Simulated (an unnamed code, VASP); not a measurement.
Zn: VASP beside the unnamed code

```
CELL_PARAMETERS angstrom
4.28852 0.00000 0.00000
-2.14426 3.71397 0.00000
0.00000 0.00000 2.61220
ATOMIC_POSITIONS crystal
Zn 0.00000 0.00000 0.00000
Zn 0.33333 0.66667 0.50000
Zn 0.66667 0.33333 0.50000
```

Alike in both runs: functional LDA; k mesh 8 × 8 × 12; occupations fermi-dirac, width 0.1 eV; no spin polarisation.

The unnamed code relaxed the structure, and its values are those at the end. VASP's run is a single point on that final structure, the one shown.

|  | VASP | unnamed code |
| --- | --- | --- |
| version | VASP 6.6.1 | unnamed code |
| potentials or method | VASP PAW LDA potentials, release 64 (Zn), cutoff 520 eV | plane waves (420 eV) with PAW, scalar-relativistic |
| valence electrons in the cell | 36 | 36 |

|  | VASP | unnamed code | unnamed code less VASP |
| --- | --- | --- | --- |
| pressure (GPa) | 0.7 | 0.0 | -0.68 |

LDA's correlation is that of Perdew and Zunger in VASP and of Perdew and Wang (1992) in the unnamed code.
